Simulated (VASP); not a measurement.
# Co (P6_3/mmc) in VASP: a series of runs

Runs on Co. Level: r2SCAN. Tasks: single point.

Program: VASP 6.6.1. These are calculated values, not measurements. Logs are shortened: lines on timing, memory, paths and dates and some standing lists are left out, and cuts for length are marked.

## 1. The cell of the first run

It takes space group P6_3/mmc (No. 194, hexagonal). The conventional cell has a = 2.417 Å, b = 2.417 Å, c = 7.878 Å, α = 90.00°, β = 90.00°, γ = 120.00°. Co (site symmetry -3m) has 12 Co at 2.41 to 2.42 Å within 3.2 Å. Co (site symmetry -6m2) has 12 Co at 2.41 to 2.42 Å within 3.2 Å.

## 2. Single point, r2SCAN

File POSCAR:

```
Co
1.0
    2.4174500094      0.0000000000      0.0000000000
   -1.2087250047      2.0935731205      0.0000000000
    0.0000000000      0.0000000000      7.8775997347
Co
4
Direct
    0.0000000000      0.0000000000      1.0000000000
    0.0000000000      0.0000000000      0.5000000000
    0.3333333333      0.6666666667      0.2500000000
    0.6666666667      0.3333333333      0.7500000000
```

File INCAR.step1:

```
SYSTEM = Co
PREC = Accurate
ENCUT = 520
ISMEAR = -1
SIGMA = 0.1
LREAL = .False.
LASPH = .True.
NELM = 80
NBANDS = 26
GGA = PE
ALGO = Normal
EDIFF = 1E-4
LWAVE = .True.
LCHARG = .False.
```

File INCAR.step2:

```
SYSTEM = Co
PREC = Accurate
ENCUT = 520
EDIFF = 1E-7
ISMEAR = -1
SIGMA = 0.1
LREAL = .False.
LASPH = .True.
NELM = 80
ALGO = Normal
ISIF = 2
LWAVE = .False.
LCHARG = .True.
METAGGA = R2SCAN
LMIXTAU = .True.
LELF = .True.
LVHAR = .True.
NBANDS = 26
ISTART = 1
```

File KPOINTS:

```
Automatic mesh
0
Gamma
  14 14 4
  0 0 0
```

Potentials or basis: VASP PAW PBE potentials, release 64 (Co).

Run with:

```console
cat potpaw_PBE.64/Co/POTCAR > POTCAR
cp INCAR.step1 INCAR
mpirun -np 1 vasp_std > vasp.out
cp INCAR.step2 INCAR
mpirun -np 1 vasp_std > vasp.out
```

OUTCAR:

```text
SYSTEM = Co
   PREC = Accurate
   ENCUT = 520
   EDIFF = 1E-7
   ISMEAR = -1
   LREAL = .False.
   LASPH = .True.
   NELM = 80
   ISIF = 2
   METAGGA = R2SCAN
   ISTART = 1

 ion  position               nearest neighbor table
   1  0.000  0.000  0.000-   3 2.41   4 2.41   3 2.41   4 2.41   4 2.41   3 2.41
   2  0.000  0.000  0.500-   3 2.41   4 2.41   3 2.41   4 2.41   4 2.41   3 2.41
   3  0.333  0.667  0.250-   1 2.41   2 2.41   1 2.41   2 2.41   1 2.41   2 2.41
   4  0.667  0.333  0.750-   1 2.41   2 2.41   1 2.41   2 2.41   1 2.41   2 2.41

  LATTYP: Found a hexagonal cell.
 ALAT       =     2.4174500094
 C/A-ratio  =     3.2586401804

  Lattice vectors:

 A1 = (   2.4174500094,   0.0000000000,   0.0000000000)
 A2 = (  -1.2087250047,   2.0935731205,   0.0000000000)
 A3 = (   0.0000000000,   0.0000000000,   7.8775997347)

Analysis of symmetry for initial positions (statically):
=====================================================================
 Subroutine PRICEL returns:
 Original cell was already a primitive cell.

 Routine SETGRP: Setting up the symmetry group for a
 hexagonal supercell.

 Subroutine GETGRP returns: Found 24 space group operations
 (whereof 12 operations were pure point group operations)
 out of a pool of 24 trial point group operations.

The static configuration has the point symmetry D_3d.
 The point group associated with its full space group is D_6h.

Analysis of symmetry for dynamics (positions and initial velocities):
=====================================================================
 Subroutine PRICEL returns:
 Original cell was already a primitive cell.

 Routine SETGRP: Setting up the symmetry group for a
 hexagonal supercell.

 Subroutine GETGRP returns: Found 24 space group operations
 (whereof 12 operations were pure point group operations)
 out of a pool of 24 trial point group operations.

The dynamic configuration has the point symmetry D_3d.
 The point group associated with its full space group is D_6h.

 Subroutine INISYM returns: Found 24 space group operations
 (whereof 12 operations are pure point group operations),
 and found     1 'primitive' translations

----------------------------------------------------------------------------------------

                                     Primitive cell

  volume of cell :      39.8694

  direct lattice vectors                    reciprocal lattice vectors
     2.417450009  0.000000000  0.000000000     0.413659019  0.238826146  0.000000000
    -1.208725005  2.093573120  0.000000000     0.000000000  0.477652292  0.000000000
     0.000000000  0.000000000  7.877599735     0.000000000  0.000000000  0.126942220

  length of vectors
     2.417450009  2.417450009  7.877599735     0.477652292  0.477652292  0.126942220

  position of ions in fractional coordinates (direct lattice)
     0.000000000  0.000000000  0.000000000
     0.000000000  0.000000000  0.500000000
     0.333333333  0.666666667  0.250000000
     0.666666667  0.333333333  0.750000000

  ion indices of the primitive-cell ions
   primitive index   ion index
                 1           1
                 2           2
                 3           3
                 4           4

----------------------------------------------------------------------------------------

 KPOINTS: Automatic mesh

Automatic generation of k-mesh.
 Grid dimensions read from file:
 generate k-points for:   14   14    4

 Generating k-lattice:

  Cartesian coordinates                     Fractional coordinates (reciprocal lattice)
     0.029547073  0.017059010  0.000000000     0.071428571 -0.000000000  0.000000000
     0.000000000  0.034118021  0.000000000     0.000000000  0.071428571  0.000000000
     0.000000000  0.000000000  0.031735555     0.000000000  0.000000000  0.250000000

  Length of vectors
     0.034118021  0.034118021  0.031735555

  Shift w.r.t. Gamma in fractional coordinates (k-lattice)
     0.000000000  0.000000000  0.000000000

 Subroutine IBZKPT returns following result:
 ===========================================

 Found     72 irreducible k-points:

 Following reciprocal coordinates:
            Coordinates               Weight
  0.000000  0.000000  0.000000      1.000000
  0.071429  0.000000  0.000000      6.000000
  0.142857  0.000000  0.000000      6.000000
  0.214286 -0.000000  0.000000      6.000000
  0.285714  0.000000  0.000000      6.000000
  0.357143  0.000000  0.000000      6.000000
[... 16 lines left out ...]
  0.285714  0.285714  0.000000      6.000000
  0.357143  0.285714  0.000000      6.000000
 [... further k-points ...]
   k-points           NKPTS =     72   k-points in BZ     NKDIM =     72   number of bands    NBANDS=     26
   number of dos      NEDOS =    301   number of ions     NIONS =      4
   total plane-waves  NPLWV =  19440
   dimension x,y,z NGX =    18 NGY =   18 NGZ =   60
   dimension x,y,z NGXF=    36 NGYF=   36 NGZF=  120
   ions per type =               4
   NGX,Y,Z   is equivalent  to a cutoff of  12.38, 12.38, 12.66 a.u.
   NGXF,Y,Z  is equivalent  to a cutoff of  24.76, 24.76, 25.32 a.u.
 SYSTEM =  Co
   PREC   = accura    normal or accurate (medium, high low for compatibility)
   ISTART =      1    job   : 0-new  1-cont  2-samecut
   ICHARG =      0    charge: 1-file 2-atom 10-const
   ISPIN  =      1    spin polarized calculation?
   LNONCOLLINEAR =      F non collinear calculations
   LSORBIT =      F    spin-orbit coupling
   LASPH  =      T    aspherical Exc in radial PAW
   ENCUT  =  520.0 eV  38.22 Ry    6.18 a.u.   4.49  4.49 14.65*2*pi/ulx,y,z
   NELM   =     80;   NELMIN=  2; NELMDL=  0     # of ELM steps
   EDIFF  = 0.1E-06   stopping-criterion for ELM
   LREAL  =      F    real-space projection
   EDIFFG = 0.1E-05   stopping-criterion for IOM
   NSW    =      0    number of steps for IOM
   IBRION =     -1    ionic relax: 0-MD 1-quasi-New 2-CG
   NFREE  =      0    steps in history (QN), initial steepest desc. (CG)
   ISIF   =      2    stress and relaxation
   ISYM   =      2    0-nonsym 1-usesym 2-fastsym
   POTIM  = 0.5000    time-step for ionic-motion
   TEBEG  =    0.0;   TEEND  =   0.0 temperature during run
   PSTRESS=    0.0 pullay stress
   NELECT =      36.0000    total number of electrons
   NUPDOWN=      -1.0000    fix difference up-down
   EMIN   =  10.00;   EMAX   =-10.00  energy-range for DOS
   EFERMI =   0.00;   METHOD = LEGACY
   ISMEAR =    -1;   SIGMA  =   0.10  broadening in eV -4-tet -1-fermi 0-gaus
   EFERMI_NEDOS =   21; number of points for ismear=-14 and -15
   IALGO  =     38    algorithm
   IMIX   =      4    mixing-type and parameters
     AMIX     =   0.40;   BMIX     =  1.00
     AMIX_MAG =   1.60;   BMIX_MAG =  1.00
  volume/ion in A,a.u.               =       9.97        67.26
  Fermi-wavevector in a.u.,A,eV,Ry     =   1.582325  2.990162 34.065639  2.503754
  Thomas-Fermi vector in A             =   2.682266
   LORBIT       =      0    0 simple, 1 ext, 2 COOP (PROOUT), +10 PAW based schemes
   METAGGA = R2SCAN    functional components
   LHFCALC =     F    Hartree Fock is set to
   AEXX    =    0.0000 exact exchange contribution
   IVDW    =     0    specifies the selected vdW correction
   LEPSILON=     F    determine dielectric tensor
   LRPA    =     F    only Hartree local field effects (RPA)
 non-spin polarized calculation
  energy-cutoff  :      520.00
  volume of cell :       39.87
 maximum number of plane-waves:      1110
 NGX is ok and might be reduce to    18
   NGX =  9   NGY =  9   NGZ = 29

 number of electron      35.9999992 magnetization

 Free energy of the ion-electron system (eV)
  ---------------------------------------------------
  ext. energy  EPLUGINS =         0.00000000
  ---------------------------------------------------
  free energy    TOTEN  =       -51.03120586 eV

  energy without entropy =      -50.73803706  energy(sigma->0) =      -50.88462146

 E-fermi :  11.2355     XC(G=0): -15.1991

 val. band max:       11.2300327298   @ k =   0.3571   0.1429   0.0000
 cond. band min:      11.2370253480   @ k =   0.2143   0.1429   0.2500
 fundamental gap:      0.0069926182
 Fermi energy:        11.2355431382

 k-point     1 :       0.0000    0.0000    0.0000
  band No.  band energies     occupation
      1       1.4703      2.00000
      2       3.9552      2.00000
      3       3.9597      2.00000
      4       5.9973      2.00000
      5       8.6963      2.00000
      6       8.7003      2.00000
[... 18 lines left out ...]
     25      19.0814      0.00000
     26      27.9258      0.00000

 k-point     2 :       0.0714    0.0000    0.0000
  band No.  band energies     occupation
      1       1.6708      2.00000
      2       4.1270      2.00000
      3       4.1317      2.00000
      4       6.1320      2.00000
      5       8.5622      2.00000
      6       8.6293      2.00000
[... 18 lines left out ...]
     25      19.1011      0.00000
     26      28.0640      0.00000

 k-point     3 :       0.1429    0.0000    0.0000
  band No.  band energies     occupation
      1       2.2567      2.00000
      2       4.6077      2.00000
      3       4.6131      2.00000
      4       6.4929      2.00000
      5       8.2925      2.00000
      6       8.4539      2.00000
[... 18 lines left out ...]
     25      19.1723      0.00000
     26      28.4494      0.00000

 k-point     4 :       0.2143   -0.0000    0.0000
  band No.  band energies     occupation
      1       3.1747      2.00000
      2       5.2689      2.00000
      3       5.2747      2.00000
      4       6.9187      2.00000
      5       8.0491      2.00000
      6       8.0857      2.00000
[... 18 lines left out ...]
     25      19.3189      0.00000
     26      27.2327      0.00000
[... 496 lines left out ...]
      1       6.6802      2.00000
      2       6.7732      2.00000
      3       7.1563      2.00000
      4       7.4370      2.00000
      5       7.4745      2.00000
      6       7.5909      2.00000
[... 18 lines left out ...]
     25      20.3562      0.00000
     26      20.4495      0.00000

 k-point    23 :       0.2857    0.2857    0.0000
  band No.  band energies     occupation
      1       7.0850      2.00000
      2       7.1373      2.00000
      3       7.1410      2.00000
      4       7.2636      2.00000
      5       7.4728      2.00000
      6       7.5555      2.00000
[... 18 lines left out ...]
     25      19.2749      0.00000
     26      20.9496      0.00000

 k-point    24 :       0.3571    0.2857    0.0000
  band No.  band energies     occupation
      1       7.0827      2.00000
      2       7.2514      2.00000
      3       7.4074      2.00000
      4       7.4375      2.00000
      5       7.5528      2.00000
      6       7.6434      2.00000
[... 18 lines left out ...]
     25      18.8854      0.00000
     26      19.6896      0.00000

 [... further k-points ...]

------------------------ aborting loop because EDIFF is reached ----------------------------------------

  FORCE on cell =-STRESS in cart. coord.  units (eV):
  Direction    XX          YY          ZZ          XY          YZ          ZX
  --------------------------------------------------------------------------------------
  -------------------------------------------------------------------------------------
  Total        0.0459656      0.0459656      0.0466002      0.0000000      0.0000000      0.0000000
  in kB        1.8471588      1.8471588      1.8726581      0.0000000      0.0000000      0.0000000
  external PRESSURE =       1.8556585 kB  Pullay stress =       0.0000000 kB

 VOLUME and BASIS-vectors are now :
 -----------------------------------------------------------------------------
  energy-cutoff  :      520.00
  volume of cell :       39.87
      direct lattice vectors                 reciprocal lattice vectors
     2.417450009  0.000000000  0.000000000     0.413659019  0.238826146  0.000000000
    -1.208725005  2.093573120  0.000000000     0.000000000  0.477652292  0.000000000
     0.000000000  0.000000000  7.877599735     0.000000000  0.000000000  0.126942220

 POSITION                                       TOTAL-FORCE (eV/Angst)
 -----------------------------------------------------------------------------------
      0.00000      0.00000      0.00000         0.000000      0.000000      0.000000
      0.00000      0.00000      3.93880         0.000000      0.000000      0.000000
     -0.00000      1.39572      1.96940        -0.000000      0.000000      0.000000
      1.20873      0.69786      5.90820         0.000000     -0.000000     -0.000000
 -----------------------------------------------------------------------------------
    total drift:                                0.000000     -0.000000      0.000000

  FREE ENERGIE OF THE ION-ELECTRON SYSTEM (eV)
  ---------------------------------------------------
  free  energy   TOTEN  =       -51.0312058624 eV

  energy  without entropy=      -50.7380370565  energy(sigma->0) =      -50.88462146
```

Wall time 7.7 min (1 thread of Intel Xeon 8259CL, shared host); peak memory 0.19 GiB.

Results:

| Property | Result |
| --- | --- |
| Free energy | -51.0312 eV |
| Pressure | 0.2 GPa |
| Band gap on the k mesh | zero (bands 18 and 19 overlap by 1.26 eV) |

Levels at points of the mesh, in eV from the Fermi level:
```tsv
k point	band 15	band 16	band 17	band 18	band 19	band 20	band 21	band 22
(0.00, 0.00, 0.00)	-1.71	-0.96	-0.96	-0.54	-0.54	-0.23	-0.22	-0.22
(0.50, 0.00, 0.00)	0.35	0.39	0.43	0.48	0.53	0.56	0.59	1.68
(0.00, 0.00, 0.50)	-1.74	-1.74	-0.74	-0.74	-0.74	-0.74	0.07	0.07
(0.50, 0.00, 0.50)	-0.08	-0.08	0.37	0.37	0.52	0.52	2.03	2.03
```

Caveat: the PAW data sets were made with another functional, which shifts forces and pressure a little; the run has no spin polarisation.

## 3. Single point, r2SCAN (8.77 Å³/atom)

This run uses another cell than the first one, of 8.77 Å³/atom.

File POSCAR:

```
Co
1.0
    2.3166035957      0.0000000000      0.0000000000
   -1.1583017979      2.0062375644      0.0000000000
    0.0000000000      0.0000000000      7.5489775590
Co
4
Direct
    0.0000000000      0.0000000000      1.0000000000
    0.0000000000      0.0000000000      0.5000000000
    0.3333333333      0.6666666667      0.2500000000
    0.6666666667      0.3333333333      0.7500000000
```

File INCAR.step1:

```
SYSTEM = Co
PREC     = Accurate       ! precision mode
ENCUT    = 520            ! plane-wave cutoff, eV
ISMEAR   = -1             ! smearing method
SIGMA    = 0.1            ! smearing width, eV
LREAL    = .FALSE.        ! projectors in reciprocal space
LASPH    = .TRUE.         ! aspherical terms in the spheres
NELM     = 100            ! most SCF steps
NBANDS   = 26             ! bands
GGA      = PE             ! functional
ALGO     = Normal         ! electronic algorithm
EDIFF    = 1E-4           ! SCF threshold, eV
LWAVE    = .TRUE.         ! write WAVECAR
LCHARG   = .FALSE.        ! write CHGCAR
```

File INCAR.step2:

```
SYSTEM = Co
PREC     = Accurate       ! precision mode
ENCUT    = 520            ! plane-wave cutoff, eV
EDIFF    = 1E-6           ! SCF threshold, eV
ISMEAR   = -1             ! smearing method
SIGMA    = 0.1            ! smearing width, eV
LREAL    = .FALSE.        ! projectors in reciprocal space
LASPH    = .TRUE.         ! aspherical terms in the spheres
NELM     = 100            ! most SCF steps
ALGO     = Normal         ! electronic algorithm
ISIF     = 2              ! what is computed and relaxed
LWAVE    = .FALSE.        ! write WAVECAR
LCHARG   = .FALSE.        ! write CHGCAR
METAGGA  = R2SCAN         ! meta-GGA
LMIXTAU  = .TRUE.       
NBANDS   = 26             ! bands
ISTART   = 1
```

File KPOINTS:

```
Automatic mesh
0
G
  17 17 5
  0 0 0
```

Potentials or basis: VASP PAW PBE potentials, release 64 (Co).

Run with:

```console
cat potpaw_PBE.64/Co/POTCAR > POTCAR
cp INCAR.step1 INCAR
mpirun -np 1 vasp_std > vasp.out
cp INCAR.step2 INCAR
mpirun -np 1 vasp_std > vasp.out
```

It took 7.5 min on 1 thread of Intel Xeon 8259CL, shared host; peak memory 0.2 GiB.

The run converged. Its results:

```yaml
Free_energy: -50.3861 eV
Pressure: 48.8 GPa
Band_gap_on_the_k_mesh: zero (bands 18 and 19 overlap by 1.37 eV)
```

Stress tensor (GPa, compression positive):
```
48.68  0.00  0.00
 0.00 48.68  0.00
 0.00  0.00 48.99
```

Levels at points of the mesh, in eV from the Fermi level:
```tsv
k point	band 14	band 15	band 16	band 17	band 18	band 19	band 20	band 21	band 22	band 23
(0.00, 0.00, 0.00)	-2.08	-2.08	-1.16	-1.16	-0.66	-0.66	-0.38	-0.26	-0.26	0.34
```

Caveat: the cell stands under pressure; the PAW data sets were made with another functional, which shifts forces and pressure a little; the run has no spin polarisation. Spin polarisation is off, so any magnetic state and its effect on volume and gap are missing.

[end of part 1 of 2]
